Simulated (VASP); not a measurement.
# HgTe (P3m1) in VASP: further runs

Runs on HgTe. Level: PBE. Tasks: single point.

Program: VASP 6.6.1. These are calculated values, not measurements. Logs are shortened: lines on timing, memory, paths and dates and some standing lists are left out, and cuts for length are marked.

### 1 The cell of the first run

Symmetry: P3m1, No. 156, trigonal system. The conventional cell has a = 4.344 Å, b = 4.344 Å, c = 10.340 Å, α = 90.00°, β = 90.00°, γ = 120.00°. Within 4.0 Å of Hg (site symmetry 3m) lie 6 Te at 3.07 Å. Within 4.0 Å of Hg (site symmetry 3m) lie 6 Te at 3.07 Å. Hg (site symmetry 3m) has 6 Te at 2.91 to 3.07 Å within 3.8 Å. Te (site symmetry 3m) has 6 Hg at 3.07 Å within 4.0 Å. Te (site symmetry 3m) has 6 Hg at 3.07 Å within 4.0 Å. Te (site symmetry 3m) has 6 Hg at 2.91 to 3.07 Å within 3.8 Å.

### 2 Single point, PBE

Contents of INCAR:

```
PREC = Accurate
ENCUT = 520
EDIFF = 1E-7
ISMEAR = 0
SIGMA = 0.15
LREAL = F
LASPH = T
NELM = 60
ALGO = Normal
ISIF = 2
LWAVE = F
LCHARG = F
GGA = PE
NBANDS = 36
```

Contents of KPOINTS:

```
Automatic mesh
0
Gamma
  16 16 6
```

Contents of POSCAR:

```
HgTe
1.0
    3.0715781730     -3.0715781730      0.0000000000
    3.0715781730      0.0000000000     -3.0715781730
    5.9699512651      5.9699512651      5.9699512651
Hg Te
3 3
Direct
    0.3333333333      0.3333333333      0.6002403241
    0.6666666667      0.6666666667      0.2572360531
    1.0000000000      0.0000000000      0.9432445952
    0.6666666667      0.6666666667      0.7717424597
    1.0000000000      0.0000000000      0.4287381886
    0.3333333333      0.3333333333      0.0857339176
```

Potentials or basis: VASP PAW PBE potentials, release 64 (Hg, Te).

Command:

```
> cat potpaw_PBE.64/Hg/POTCAR potpaw_PBE.64/Te/POTCAR > POTCAR
> mpirun -np 1 vasp_std > vasp.out
```

OUTCAR:

```text
PREC = Accurate
   ENCUT = 520
   EDIFF = 1E-7
   ISMEAR = 0
   LREAL = F
   LASPH = T
   NELM = 60
   ISIF = 2
   GGA = PE

 ion  position               nearest neighbor table
   1  0.333  0.333  0.600-   5 3.07   5 3.07   5 3.07   4 3.07   4 3.07   4 3.07
   2  0.667  0.667  0.257-   6 3.07   6 3.07   5 3.07   5 3.07   5 3.07   6 3.07
   3  0.000  0.000  0.943-   6 2.91   6 2.91   6 2.91   4 3.07   4 3.07   4 3.07
   4  0.667  0.667  0.772-   3 3.07   3 3.07   3 3.07   1 3.07   1 3.07   1 3.07
   5  0.000  0.000  0.429-   1 3.07   2 3.07   2 3.07   2 3.07   1 3.07   1 3.07
   6  0.333  0.333  0.086-   3 2.91   3 2.91   3 2.91   2 3.07   2 3.07   2 3.07

  LATTYP: Found a hexagonal cell.
 ALAT       =     4.3438675101
 C/A-ratio  =     2.3804268629

  Lattice vectors:

 A1 = (  -3.0715781730,   0.0000000000,   3.0715781730)
 A2 = (   3.0715781730,  -3.0715781730,   0.0000000000)
 A3 = (   5.9699512651,   5.9699512651,   5.9699512651)

Analysis of symmetry for initial positions (statically):
=====================================================================
 Subroutine PRICEL returns:
 Original cell was already a primitive cell.

 Routine SETGRP: Setting up the symmetry group for a
 hexagonal supercell.

 Subroutine GETGRP returns: Found  6 space group operations
 (whereof  6 operations were pure point group operations)
 out of a pool of 24 trial point group operations.

The static configuration has the point symmetry C_3v.

Analysis of symmetry for dynamics (positions and initial velocities):
=====================================================================
 Subroutine PRICEL returns:
 Original cell was already a primitive cell.

 Routine SETGRP: Setting up the symmetry group for a
 hexagonal supercell.

 Subroutine GETGRP returns: Found  6 space group operations
 (whereof  6 operations were pure point group operations)
 out of a pool of 24 trial point group operations.

The dynamic configuration has the point symmetry C_3v.

 Subroutine INISYM returns: Found  6 space group operations
 (whereof  6 operations are pure point group operations),
 and found     1 'primitive' translations

----------------------------------------------------------------------------------------

                                     Primitive cell

  volume of cell :     168.9722

  direct lattice vectors                    reciprocal lattice vectors
     3.071578173 -3.071578173  0.000000000     0.108521846 -0.217043692  0.108521846
     3.071578173  0.000000000 -3.071578173     0.108521846  0.108521846 -0.217043692
     5.969951265  5.969951265  5.969951265     0.055835185  0.055835185  0.055835185

  length of vectors
     4.343867510  4.343867510 10.340258910     0.265823149  0.265823149  0.096709377

  position of ions in fractional coordinates (direct lattice)
     0.333333333  0.333333333  0.600240324
     0.666666667  0.666666667  0.257236053
     0.000000000  0.000000000  0.943244595
     0.666666667  0.666666667  0.771742460
     0.000000000  0.000000000  0.428738189
     0.333333333  0.333333333  0.085733918

  ion indices of the primitive-cell ions
   primitive index   ion index
                 1           1
                 2           2
                 3           3
                 4           4
                 5           5
                 6           6

----------------------------------------------------------------------------------------

 KPOINTS: Automatic mesh

Automatic generation of k-mesh.
 Grid dimensions read from file:
 generate k-points for:   16   16    6

 Generating k-lattice:

  Cartesian coordinates                     Fractional coordinates (reciprocal lattice)
     0.006782615 -0.013565231  0.006782615     0.062500000  0.000000000  0.000000000
     0.006782615  0.006782615 -0.013565231     0.000000000  0.062500000  0.000000000
     0.009305864  0.009305864  0.009305864     0.000000000  0.000000000  0.166666667

  Length of vectors
     0.016613947  0.016613947  0.016118230

  Shift w.r.t. Gamma in fractional coordinates (k-lattice)
     0.000000000  0.000000000  0.000000000

 Subroutine IBZKPT returns following result:
 ===========================================

 Found    162 irreducible k-points:

 Following reciprocal coordinates:
            Coordinates               Weight
  0.000000  0.000000  0.000000      1.000000
  0.062500  0.000000  0.000000      6.000000
  0.125000  0.000000  0.000000      6.000000
  0.187500  0.000000  0.000000      6.000000
  0.250000  0.000000  0.000000      6.000000
  0.312500  0.000000  0.000000      6.000000
[... 16 lines left out ...]
  0.375000  0.187500  0.000000      6.000000
  0.437500  0.187500  0.000000     12.000000
 [... further k-points ...]
   k-points           NKPTS =    162   k-points in BZ     NKDIM =    162   number of bands    NBANDS=     36
   number of dos      NEDOS =    301   number of ions     NIONS =      6
   total plane-waves  NPLWV =  81920
   dimension x,y,z NGX =    32 NGY =   32 NGZ =   80
   dimension x,y,z NGXF=    64 NGYF=   64 NGZF=  160
   ions per type =               3   3
   NGX,Y,Z   is equivalent  to a cutoff of  12.25, 12.25, 12.86 a.u.
   NGXF,Y,Z  is equivalent  to a cutoff of  24.49, 24.49, 25.72 a.u.
 SYSTEM =  unknown system
   PREC   = accura    normal or accurate (medium, high low for compatibility)
   ISTART =      0    job   : 0-new  1-cont  2-samecut
   ICHARG =      2    charge: 1-file 2-atom 10-const
   ISPIN  =      1    spin polarized calculation?
   LNONCOLLINEAR =      F non collinear calculations
   LSORBIT =      F    spin-orbit coupling
   LASPH  =      T    aspherical Exc in radial PAW
   ENCUT  =  520.0 eV  38.22 Ry    6.18 a.u.   8.08  8.08 19.23*2*pi/ulx,y,z
   NELM   =     60;   NELMIN=  2; NELMDL= -5     # of ELM steps
   EDIFF  = 0.1E-06   stopping-criterion for ELM
   LREAL  =      F    real-space projection
   EDIFFG = 0.1E-05   stopping-criterion for IOM
   NSW    =      0    number of steps for IOM
   IBRION =     -1    ionic relax: 0-MD 1-quasi-New 2-CG
   NFREE  =      0    steps in history (QN), initial steepest desc. (CG)
   ISIF   =      2    stress and relaxation
   ISYM   =      2    0-nonsym 1-usesym 2-fastsym
   POTIM  = 0.5000    time-step for ionic-motion
   TEBEG  =    0.0;   TEEND  =   0.0 temperature during run
   PSTRESS=    0.0 pullay stress
   NELECT =      54.0000    total number of electrons
   NUPDOWN=      -1.0000    fix difference up-down
   EMIN   =  10.00;   EMAX   =-10.00  energy-range for DOS
   EFERMI =   0.00;   METHOD = LEGACY
   ISMEAR =     0;   SIGMA  =   0.15  broadening in eV -4-tet -1-fermi 0-gaus
   EFERMI_NEDOS =   21; number of points for ismear=-14 and -15
   IALGO  =     38    algorithm
   IMIX   =      4    mixing-type and parameters
     AMIX     =   0.40;   BMIX     =  1.00
     AMIX_MAG =   1.60;   BMIX_MAG =  1.00
  volume/ion in A,a.u.               =      28.16       190.05
  Fermi-wavevector in a.u.,A,eV,Ry     =   1.119269  2.115111 17.044867  1.252762
  Thomas-Fermi vector in A             =   2.255906
   LORBIT       =      0    0 simple, 1 ext, 2 COOP (PROOUT), +10 PAW based schemes
   GGA     = PE    functional components
   LHFCALC =     F    Hartree Fock is set to
   AEXX    =    0.0000 exact exchange contribution
   IVDW    =     0    specifies the selected vdW correction
   LEPSILON=     F    determine dielectric tensor
   LRPA    =     F    only Hartree local field effects (RPA)
 non-spin polarized calculation
 Gauss-broadening in eV      SIGMA  =   0.15
  energy-cutoff  :      520.00
  volume of cell :      168.97
 maximum number of plane-waves:      4574
   NGX = 17   NGY = 17   NGZ = 39

 number of electron      53.9999997 magnetization

 Free energy of the ion-electron system (eV)
  ---------------------------------------------------
  ext. energy  EPLUGINS =         0.00000000
  ---------------------------------------------------
  free energy    TOTEN  =        -9.93031882 eV

  energy without entropy =       -9.88564442  energy(sigma->0) =       -9.90798162

 E-fermi :   4.4818     XC(G=0):  -9.9069

 val. band max:        4.4808515637   @ k =   0.3750   0.4375   0.3333
 cond. band min:       4.4885853412   @ k =   0.2500   0.0000   0.1667
 fundamental gap:      0.0077337775
 Fermi energy:         4.4817990442

 k-point     1 :       0.0000    0.0000    0.0000
  band No.  band energies     occupation
      1      -7.6991      2.00000
      2      -6.7998      2.00000
      3      -6.6188      2.00000
      4      -2.7629      2.00000
      5      -2.7629      2.00000
      6      -2.5888      2.00000
[... 28 lines left out ...]
     35       9.1667      0.00000
     36       9.1667      0.00000

 k-point     2 :       0.0625    0.0000    0.0000
  band No.  band energies     occupation
      1      -7.6697      2.00000
      2      -6.7867      2.00000
      3      -6.6084      2.00000
      4      -2.7649      2.00000
      5      -2.7580      2.00000
      6      -2.5963      2.00000
[... 28 lines left out ...]
     35       9.4421      0.00000
     36       9.8148      0.00000

 k-point     3 :       0.1250    0.0000    0.0000
  band No.  band energies     occupation
      1      -7.5834      2.00000
      2      -6.7496      2.00000
      3      -6.5785      2.00000
      4      -2.7583      2.00000
      5      -2.7449      2.00000
      6      -2.6028      2.00000
[... 28 lines left out ...]
     35      10.1192      0.00000
     36      10.4729      0.00000
[... 742 lines left out ...]
 k-point    23 :       0.3750    0.1875    0.0000
  band No.  band energies     occupation
      1      -7.0445      2.00000
      2      -6.5371      2.00000
      3      -6.4089      2.00000
      4      -2.6847      2.00000
      5      -2.6125      2.00000
      6      -2.4923      2.00000
[... 28 lines left out ...]
     35      10.2565      0.00000
     36      10.3899      0.00000

 k-point    24 :       0.4375    0.1875    0.0000
  band No.  band energies     occupation
      1      -6.8931      2.00000
      2      -6.4701      2.00000
      3      -6.3590      2.00000
      4      -2.6962      2.00000
      5      -2.5972      2.00000
      6      -2.5203      2.00000
[... 28 lines left out ...]
     35      10.3655      0.00000
     36      10.6101      0.00000

 [... further k-points ...]
[... 5 lines left out ...]
  --------------------------------------------------------------------------------------
  -------------------------------------------------------------------------------------
  Total        1.9343906      1.9343906      1.9343906      0.1740969      0.1740969      0.1740969
  in kB       18.3416998     18.3416998     18.3416998      1.6507697      1.6507697      1.6507697
  external PRESSURE =      18.3416998 kB  Pullay stress =       0.0000000 kB

 VOLUME and BASIS-vectors are now :
 -----------------------------------------------------------------------------
  energy-cutoff  :      520.00
  volume of cell :      168.97
      direct lattice vectors                 reciprocal lattice vectors
     3.071578173 -3.071578173  0.000000000     0.108521846 -0.217043692  0.108521846
     3.071578173  0.000000000 -3.071578173     0.108521846  0.108521846 -0.217043692
     5.969951265  5.969951265  5.969951265     0.055835185  0.055835185  0.055835185

 POSITION                                       TOTAL-FORCE (eV/Angst)
 -----------------------------------------------------------------------------------
      5.63112      2.55955      2.55955        -0.007022     -0.007022     -0.007022
      5.63112     -0.51203     -0.51203         0.136201      0.136201      0.136201
      5.63112      5.63112      5.63112        -0.339050     -0.339050     -0.339050
      8.70270      2.55955      2.55955        -0.158639     -0.158639     -0.158639
      2.55955      2.55955      2.55955         0.014674      0.014674      0.014674
      2.55955     -0.51203     -0.51203         0.353836      0.353836      0.353836
 -----------------------------------------------------------------------------------
    total drift:                               -0.000008     -0.000008     -0.000008

  FREE ENERGIE OF THE ION-ELECTRON SYSTEM (eV)
  ---------------------------------------------------
  free  energy   TOTEN  =        -9.9303188223 eV

  energy  without entropy=       -9.8856444172  energy(sigma->0) =       -9.90798162
```

Run time: 5.9 min. Hardware: 1 thread of Intel Xeon 6975P-C (Granite Rapids), shared host; peak memory 0.82 GiB.

What came out:

```
Free energy            : -9.9303 eV
Pressure               : 1.8 GPa
Largest force          : 0.613 eV/Å
Band gap on the k mesh : zero (band 27 reaches 4.77 eV, above the bottom of band 28 at 3.79 eV)
```

Forces in eV/Å, atoms in the order of the input:
```
Hg  -0.007 -0.007 -0.007
Hg   0.136  0.136  0.136
Hg  -0.339 -0.339 -0.339
Te  -0.159 -0.159 -0.159
Te   0.015  0.015  0.015
Te   0.354  0.354  0.354
```

Levels at points of the mesh, in eV from the Fermi level:
| k point | band 23 | band 24 | band 25 | band 26 | band 27 | band 28 | band 29 | band 30 | band 31 | band 32 |
| --- | --- | --- | --- | --- | --- | --- | --- | --- | --- | --- |
| (0.00, 0.00, 0.00) | -0.81 | -0.55 | -0.12 | -0.12 | -0.06 | -0.06 | 2.20 | 2.56 | 3.84 | 4.10 |
| (0.50, 0.00, 0.00) | -2.44 | -2.16 | -1.24 | -1.02 | -0.76 | -0.52 | 1.36 | 1.54 | 4.27 | 4.40 |
| (0.00, 0.00, 0.50) | -0.67 | -0.49 | -0.49 | 0.21 | 0.21 | 1.21 | 1.42 | 2.47 | 3.51 | 3.76 |
| (0.50, 0.00, 0.50) | -2.83 | -2.10 | -1.70 | -0.63 | -0.44 | 0.28 | 0.30 | 2.67 | 3.74 | 3.93 |

Caveat: spin-orbit coupling is left out, which moves the levels of the heavy elements.

### 3 Single point, PBE

This run uses another cell than the first one, of 33.06 Å³/atom, 1.174 times its volume.

Contents of INCAR:

```
SYSTEM = HgTe
ALGO = Normal ; EDIFF = 1E-6
ENCUT = 520 ; GGA = PE
ISIF = 2 ; ISMEAR = 0
LASPH = .True. ; LCHARG = .False.
LREAL = .False. ; LWAVE = .False.
NBANDS = 36 ; NELM = 100
PREC = Accurate ; SIGMA = 0.15
```

Contents of KPOINTS:

```
k-points
0
Gamma
  16 16 6
  0 0 0
```

Contents of POSCAR:

```
HgTe
1.0
    3.0715781730     -3.0715781730      0.0000000000
    3.0715781730      0.0000000000     -3.0715781730
    7.0091817497      7.0091817497      7.0091817497
Hg Te
3 3
Direct
    0.3333333333      0.3333333333      0.5112444805
    0.6666666667      0.6666666667      0.2190964303
    1.0000000000      0.0000000000      0.8033925308
    0.6666666667      0.6666666667      0.6573185056
    1.0000000000      0.0000000000      0.3651704554
    0.3333333333      0.3333333333      0.0730224052
```

Potentials or basis: VASP PAW PBE potentials, release 64 (Hg, Te).

Command:

```
> cat potpaw_PBE.64/Hg/POTCAR potpaw_PBE.64/Te/POTCAR > POTCAR
> mpirun -np 1 vasp_std > vasp.out
```

It took 7.8 min on 1 thread of Intel Xeon 6975P-C (Granite Rapids), shared host; peak memory 0.96 GiB.

It converged, with:

```yaml
Free_energy: -9.3065 eV
Pressure: -1.3 GPa
Largest_force: 0.566 eV/Å
Band_gap_on_the_k_mesh: zero (band 27 reaches 3.33 eV, above the bottom of band 28 at 2.54 eV)
```

Forces in eV/Å, atoms in the order of the input:
```
Hg   0.063  0.063  0.063
Hg  -0.327 -0.327 -0.327
Hg   0.032  0.032  0.032
Te   0.147  0.147  0.147
Te   0.040  0.040  0.040
Te   0.045  0.045  0.045
```

Stress tensor (GPa, compression positive):
```
-1.34 -0.46 -0.46
-0.46 -1.34 -0.46
-0.46 -0.46 -1.34
```

Levels at points of the mesh, in eV from the Fermi level:
| k point | band 25 | band 26 | band 27 | band 28 | band 29 | band 30 |
| --- | --- | --- | --- | --- | --- | --- |
| (0.00, 0.00, 0.00) | -0.02 | -0.02 | 0.37 | 0.37 | 1.99 | 2.52 |
| (0.50, 0.00, 0.00) | -1.47 | -0.79 | -0.55 | 0.01 | 0.72 | 1.71 |
| (0.00, 0.00, 0.50) | -0.06 | 0.39 | 0.39 | 0.41 | 1.05 | 2.99 |
| (0.50, 0.00, 0.50) | -1.03 | -0.92 | -0.12 | -0.06 | 0.13 | 2.58 |

Caveat: spin-orbit coupling is left out, which moves the levels of the heavy elements.

### 4 Single point, PBE

This run uses another cell than the first one, of 34.43 Å³/atom, 1.222 times its volume.

Contents of INCAR:

```
SYSTEM = HgTe
PREC = Accurate ; ENCUT = 520
EDIFF = 1E-7 ; ISMEAR = 0
SIGMA = 0.15 ; LREAL = .False.
LASPH = .True. ; NELM = 80
ALGO = Normal ; ISIF = 2
LWAVE = .False. ; LCHARG = .False.
GGA = PE ; NBANDS = 36
```

Contents of KPOINTS:

```
regular mesh
0
Gamma
  16 16 6
  0 0 0
```

Contents of POSCAR:

```
HgTe
1.0
    3.0715781730     -3.0715781730      0.0000000000
    3.0715781730      0.0000000000     -3.0715781730
    7.2978568843      7.2978568843      7.2978568843
Hg Te
3 3
Direct
    0.3333333333      0.3333333333      0.4910216163
    0.6666666667      0.6666666667      0.2104298186
    1.0000000000      0.0000000000      0.7716134139
    0.6666666667      0.6666666667      0.6313175151
    1.0000000000      0.0000000000      0.3507257174
    0.3333333333      0.3333333333      0.0701339198
```

Command:

```
> cat potpaw_PBE.64/Hg/POTCAR potpaw_PBE.64/Te/POTCAR > POTCAR
> mpirun -np 1 vasp_std > vasp.out
```

Run time: 23 min. Hardware: 1 thread of Intel Xeon 6975P-C, shared host; peak memory 1 GiB.

Results (log left out):

* Free energy: -9.1506 eV
* Pressure: -1.2 GPa
* Largest force: 0.620 eV/Å
* Band gap on the k mesh: zero (band 27 reaches 3.04 eV, above the bottom of band 28 at 2.32 eV)

Forces in eV/Å, atoms in the order of the input:
```
Hg   0.080  0.080  0.080
Hg  -0.358 -0.358 -0.358
Hg  -0.059 -0.059 -0.059
Te   0.115  0.115  0.115
Te   0.059  0.059  0.059
Te   0.162  0.162  0.162
```

Stress tensor (GPa, compression positive):
```
-1.17 -0.37 -0.37
-0.37 -1.17 -0.37
-0.37 -0.37 -1.17
```

Levels at points of the mesh, in eV from the Fermi level:
```
           k point  band 25  band 26  band 27  band 28  band 29  band 30
(0.00, 0.00, 0.00)    -0.03    -0.03     0.41     0.41     1.84     2.46
(0.50, 0.00, 0.00)    -1.39    -0.81    -0.44     0.06     0.58     1.82
(0.00, 0.00, 0.50)    -0.04     0.21     0.42     0.42     1.06     2.92
(0.50, 0.00, 0.50)    -1.11    -0.87    -0.17     0.07     0.12     2.42
```

Caveat: spin-orbit coupling is left out, which moves the levels of the heavy elements.

### 5 Summary

```tsv
cell	gap on the mesh (eV)	pressure (GPa)	largest force (eV/Å)
a = 4.344, b = 4.344, c = 10.340 Å, angles 90.0, 90.0, 60.0°, 6 atoms	none	1.8	0.61
a = 4.344, b = 4.344, c = 12.140 Å, angles 90.0, 90.0, 60.0°, 6 atoms	none	-1.3	0.57
a = 4.344, b = 4.344, c = 12.640 Å, angles 90.0, 90.0, 60.0°, 6 atoms	none	-1.2	0.62
```

Alike in all rows: task single point; level PBE; potentials or basis VASP PAW PBE potentials, release 64 (Hg, Te); no spin polarisation; k mesh 16 × 16 × 6; cutoff (eV) 520; smearing gaussian 0.15 eV.

Caveats: spin-orbit coupling is left out, which moves the levels of the heavy elements.

Total energies depend on the potentials used, so only differences within one code and one set of settings carry meaning.
